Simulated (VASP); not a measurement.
TiAl14O24 (a cell with a defect): single point with PBE

System: TiAl14O24 (a cell with a defect).

```
Ti Al O
1.0
     2.40394    1.38792    4.37421
    -4.80788    2.77583    8.74841
     0.00000   -5.55167    8.74841
Ti Al O
1 14 24
Direct
  0.69252 0.34845 0.35982
  0.14523 0.07443 0.07483
  0.36454 0.16705 0.17157
  0.64154 0.32927 0.81584
  0.84424 0.42487 0.93106
  0.17085 0.07574 0.57062
  0.33504 0.17334 0.68067
  0.65500 0.81445 0.32447
  0.85591 0.92935 0.42127
  0.14986 0.57617 0.07773
  0.33699 0.68020 0.16886
  0.65287 0.82243 0.82272
  0.85102 0.92413 0.92404
  0.14626 0.57405 0.58075
  0.35626 0.67207 0.67529
  0.45191 0.02604 0.37300
  0.96837 0.11846 0.27625
  0.10063 0.37034 0.20151
  0.75207 0.22057 0.02751
  0.28495 0.26261 0.48149
  0.56094 0.48259 0.11774
  0.43941 0.02657 0.87630
  0.93964 0.12148 0.78498
  0.04710 0.37520 0.72409
  0.75483 0.19459 0.55634
  0.25308 0.27471 0.96876
  0.52101 0.47682 0.63648
  0.39735 0.55226 0.37352
  0.94597 0.63959 0.25867
  0.05710 0.87803 0.21789
  0.74836 0.72330 0.02512
  0.24549 0.78082 0.47230
  0.56442 0.96955 0.12173
  0.43930 0.52954 0.87642
  0.93016 0.62639 0.78065
  0.06075 0.87291 0.72105
  0.75014 0.72109 0.52693
  0.25192 0.78561 0.96159
  0.56360 0.95995 0.62802
```

```yaml
Program: VASP 6.6.1
Task: single point
Functional: PBE
Potentials_or_basis: VASP PAW PBE potentials, release 64 (Ti_sv, Al, O)
Cutoff: 520 eV
k_mesh: 1 × 1 × 1, shifted
Occupations: fermi-dirac, width 0.01 eV
Spin: no spin polarisation
```

* Largest force: 3.869 eV/Å

Forces on the atoms (eV/Å):
```
Ti  -0.171 -0.208 -3.860
Al   0.010  0.063  0.064
Al  -0.062  0.039  0.185
Al  -0.007  0.033  0.032
Al  -0.045  0.089 -0.018
Al  -0.210  0.136  0.096
Al   0.163 -0.055  0.302
Al  -0.008 -0.037  0.005
Al   0.065 -0.123 -0.042
Al  -0.027 -0.416 -0.029
Al  -0.148  0.008  0.158
Al   0.018  0.003 -0.030
Al   0.066  0.011  0.053
Al   0.236  0.165  0.041
Al   0.048 -0.046  0.090
O   -0.054  0.027  0.049
O   -0.213 -0.043  0.183
O   -0.110 -0.415 -0.004
O    0.017  0.003  0.032
O    0.458  0.476  0.712
O    0.221 -0.254  0.166
O    0.008  0.006  0.061
O    0.000  0.172  0.026
O    0.019 -0.026  0.046
O   -0.134  0.278  0.346
O   -0.001 -0.049  0.005
O   -0.117 -0.133  0.298
O    0.259  0.114  0.138
O   -0.040  0.199  0.267
O   -0.088  0.069  0.142
O   -0.021 -0.006  0.021
O   -0.019  0.047  0.024
O   -0.098  0.006  0.021
O   -0.019 -0.158  0.170
O   -0.030 -0.051  0.020
O   -0.041  0.039  0.030
O    0.041  0.031  0.091
O    0.061  0.019  0.041
O   -0.027 -0.013  0.067
```

Levels at points of the mesh, in eV from the Fermi level:
```tsv
k point	band 96	band 97	band 98	band 99	band 100	band 101	band 102	band 103	band 104	band 105
(0.25, 0.25, 0.25)	-1.20	-1.03	-0.85	-0.50	-0.25	2.74	2.80	2.95	4.51	4.88
```

It took 2.2 min on 1 thread of Intel(R) Xeon(R) Processor (Emerald Rapids) (shared host), peak memory 0.55 GiB.

Caveat: the k points lie up to 1.22 Å⁻¹ apart, too coarse for converged energies, forces and pressures; the cell carries a net charge on a neutralising background, which shifts energy and pressure; the cell is charged against a uniform background, so pressure and absolute levels hang on convention.
